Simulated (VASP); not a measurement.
# CuO (Cccm) in VASP: notebook, part 2 of 2

VASP 6.6.1. The steps go on from the part before.

## (4) Single point, PBE

This run uses another cell than the first one, of 11.20 Å³/atom.

INCAR

```
PREC     = Accurate       # precision mode
ENCUT    = 1340           # plane-wave cutoff, eV
EDIFF    = 1E-6           # SCF threshold, eV
ISMEAR   = -1             # smearing method
SIGMA    = 0.05           # smearing width, eV
LREAL    = False          # projectors in reciprocal space
LASPH    = True           # aspherical terms in the spheres
NELM     = 120            # most SCF steps
ALGO     = Normal         # electronic algorithm
ISIF     = 2              # what is computed and relaxed
LWAVE    = False          # write WAVECAR
LCHARG   = True           # write CHGCAR
GGA      = PE             # functional
LELF     = True           # ELF
LVHAR    = True         
NBANDS   = 33             # bands
GGA_COMPAT= False
```

KPOINTS

```
Automatic mesh
0
Gamma
  9 9 5
```

POSCAR

```
CuO
1.0
    2.0831679093     -2.0886204274      0.0000000000
    2.0831679093      2.0886204274      0.0000000000
    0.0000000000      0.0000000000      5.1485269482
Cu O
2 2
Direct
    0.5000000000      0.0000000000      0.0000000000
    0.0000000000      0.5000000000      0.5000000000
    0.5000000000      0.5000000000      0.2500000000
    0.5000000000      0.5000000000      0.7500000000
```

Potentials or basis: VASP PAW PBE potentials, release 64 (Cu_sv_GW, O_h).

The run is started by

```bash
> cat potpaw_PBE.64/Cu_sv_GW/POTCAR potpaw_PBE.64/O_h/POTCAR > POTCAR
> mpirun -np 1 vasp_std > vasp.out
```

OUTCAR:

```text
PREC = Accurate
   ENCUT = 1340
   EDIFF = 1E-6
   ISMEAR = -1
   LREAL = False
   LASPH = True
   NELM = 120
   ISIF = 2
   GGA = PE

 ion  position               nearest neighbor table
   1  0.500  0.000  0.000-   3 1.96   4 1.96   3 1.96   4 1.96
   2  0.000  0.500  0.500-   3 1.96   4 1.96   3 1.96   4 1.96
   3  0.500  0.500  0.250-   1 1.96   2 1.96   1 1.96   2 1.96
   4  0.500  0.500  0.750-   1 1.96   2 1.96   1 1.96   2 1.96

  LATTYP: Found a base centered orthorhombic cell.
 ALAT       =     4.1663358186
 B/A-ratio  =     1.0026174165
 C/A-ratio  =     1.2357445901

  Lattice vectors:

 A1 = (   2.0831679093,  -2.0886204274,   0.0000000000)
 A2 = (   2.0831679093,   2.0886204274,   0.0000000000)
 A3 = (   0.0000000000,   0.0000000000,   5.1485269482)

Analysis of symmetry for initial positions (statically):
=====================================================================
 Subroutine PRICEL returns:
 Original cell was already a primitive cell.

 Routine SETGRP: Setting up the symmetry group for a
 base centered orthorhombic supercell.

 Subroutine GETGRP returns: Found  8 space group operations
 (whereof  4 operations were pure point group operations)
 out of a pool of  8 trial point group operations.

The static configuration has the point symmetry C_2h.
 The point group associated with its full space group is D_2h.

Analysis of symmetry for dynamics (positions and initial velocities):
=====================================================================
 Subroutine PRICEL returns:
 Original cell was already a primitive cell.

 Routine SETGRP: Setting up the symmetry group for a
 base centered orthorhombic supercell.

[... 120 lines left out ...]
   NELECT =      50.0000    total number of electrons
   NUPDOWN=      -1.0000    fix difference up-down
   EMIN   =  10.00;   EMAX   =-10.00  energy-range for DOS
   EFERMI =   0.00;   METHOD = LEGACY
   ISMEAR =    -1;   SIGMA  =   0.05  broadening in eV -4-tet -1-fermi 0-gaus
   EFERMI_NEDOS =   21; number of points for ismear=-14 and -15
   IALGO  =     38    algorithm
   IMIX   =      4    mixing-type and parameters
     AMIX     =   0.40;   BMIX     =  1.00
     AMIX_MAG =   1.60;   BMIX_MAG =  1.00
  volume/ion in A,a.u.               =      11.20        75.58
  Fermi-wavevector in a.u.,A,eV,Ry     =   1.698110  3.208963 39.233470  2.883579
  Thomas-Fermi vector in A             =   2.778669
   LORBIT       =      0    0 simple, 1 ext, 2 COOP (PROOUT), +10 PAW based schemes
   GGA     = PE    functional components
   LHFCALC =     F    Hartree Fock is set to
   AEXX    =    0.0000 exact exchange contribution
   IVDW    =     0    specifies the selected vdW correction
   LEPSILON=     F    determine dielectric tensor
   LRPA    =     F    only Hartree local field effects (RPA)
 non-spin polarized calculation
  energy-cutoff  :     1340.00
  volume of cell :       44.80
 maximum number of plane-waves:      5023
   NGX = 17   NGY = 17   NGZ = 31

 number of electron      49.9999997 magnetization

 Free energy of the ion-electron system (eV)
  ---------------------------------------------------
  ext. energy  EPLUGINS =         0.00000000
  ---------------------------------------------------
  free energy    TOTEN  =       -19.92017267 eV

  energy without entropy =      -19.90095798  energy(sigma->0) =      -19.91056533

 E-fermi :   5.1225     XC(G=0): -11.5977

 val. band max:        5.0808609703   @ k =   0.1111   0.1111   0.4000
 cond. band min:       5.1482026971   @ k =   0.4444  -0.0000   0.2000
 fundamental gap:      0.0673417268
 Fermi energy:         5.1225023540

 k-point     1 :       0.0000    0.0000    0.0000
  band No.  band energies     occupation
      1    -107.5667      2.00000
      2    -107.5664      2.00000
      3     -65.0556      2.00000
      4     -65.0556      2.00000
      5     -65.0229      2.00000
      6     -65.0175      2.00000
[... 853 lines left out ...]
     32      16.1659      0.00000
     33      16.8990      0.00000

 [... further k-points ...]

------------------------ aborting loop because EDIFF is reached ----------------------------------------

  FORCE on cell =-STRESS in cart. coord.  units (eV):
  Direction    XX          YY          ZZ          XY          YZ          ZX
  --------------------------------------------------------------------------------------
  -------------------------------------------------------------------------------------
  Total       -0.0306317     -0.0422124     -0.0224788      0.0000000      0.0000000      0.0000000
  in kB       -1.0954322     -1.5095717     -0.8038715      0.0000000      0.0000000      0.0000000
  external PRESSURE =      -1.1362918 kB  Pullay stress =       0.0000000 kB

 VOLUME and BASIS-vectors are now :
 -----------------------------------------------------------------------------
  energy-cutoff  :     1340.00
  volume of cell :       44.80
      direct lattice vectors                 reciprocal lattice vectors
     2.083167909 -2.088620427  0.000000000     0.240019058 -0.239392469  0.000000000
     2.083167909  2.088620427  0.000000000     0.240019058  0.239392469  0.000000000
     0.000000000  0.000000000  5.148526948     0.000000000  0.000000000  0.194230313

 POSITION                                       TOTAL-FORCE (eV/Angst)
 -----------------------------------------------------------------------------------
      1.04158     -1.04431      0.00000        -0.000000      0.000000      0.000000
      1.04158      1.04431      2.57426         0.000000      0.000000      0.000000
      2.08317      0.00000      1.28713         0.000000     -0.000000     -0.000000
      2.08317      0.00000      3.86140         0.000000      0.000000     -0.000000
 -----------------------------------------------------------------------------------
    total drift:                                0.000000     -0.000000     -0.000000

  FREE ENERGIE OF THE ION-ELECTRON SYSTEM (eV)
  ---------------------------------------------------
  free  energy   TOTEN  =       -19.9201726685 eV

  energy  without entropy=      -19.9009579825  energy(sigma->0) =      -19.91056533
```

Run time: 5.6 min. Hardware: 1 thread of AMD EPYC 9R45 (Zen 5), shared host; peak memory 0.55 GiB.

What came out:

```
Free energy            : -19.9202 eV
Pressure               : -0.1 GPa
Band gap on the k mesh : zero (bands 25 and 26 overlap by 0.93 eV)
```

Levels at points of the mesh, in eV from the Fermi level:
| k point | band 22 | band 23 | band 24 | band 25 | band 26 | band 27 | band 28 | band 29 |
| --- | --- | --- | --- | --- | --- | --- | --- | --- |
| (0.00, 0.00, 0.00) | -2.33 | -2.24 | -1.86 | 0.69 | 0.69 | 1.36 | 6.04 | 7.23 |

Caveat: semilocal functionals often make such compounds metallic where correlation or magnetic order opens a gap, which also shifts bond lengths.

## (5) The runs side by side

```csv
level,potentials or basis,U,cell,cutoff (eV),gap on the mesh (eV),pressure (GPa)
revPBE,"VASP PAW PBE potentials, release 64 (Cu_sv_GW, O_h)",-,"a = 2.979, b = 2.979, c = 5.180 Å, angles 90.0, 90.0, 90.1°, 4 atoms",1340,none,-0.2
PBEsol+U,"VASP PAW PBE potentials, release 64 (Cu_sv_GW, O)",Cu d U = 1.0 eV,"a = 2.898, b = 2.898, c = 5.094 Å, angles 90.0, 90.0, 90.3°, 4 atoms",820,none,-1.3
PBE,"VASP PAW PBE potentials, release 64 (Cu_sv_GW, O_h)",-,"a = 2.950, b = 2.950, c = 5.149 Å, angles 90.0, 90.0, 90.1°, 4 atoms",1340,none,-0.1
```

Alike in all rows: task single point; no spin polarisation; k mesh 9 × 9 × 5; smearing fermi-dirac 0.05 eV.

Caveats: the PAW data sets were made with another functional, which shifts forces and pressure a little (at least some runs); semilocal functionals often make such compounds metallic where correlation or magnetic order opens a gap, which also shifts bond lengths (at least some runs); U without spin polarisation on a metal has little footing (at least some runs).

Total energies depend on the potentials used, so only differences within one code and one set of settings carry meaning.

The gap in the log of VASP goes by the Fermi energy; the results here count the filled bands.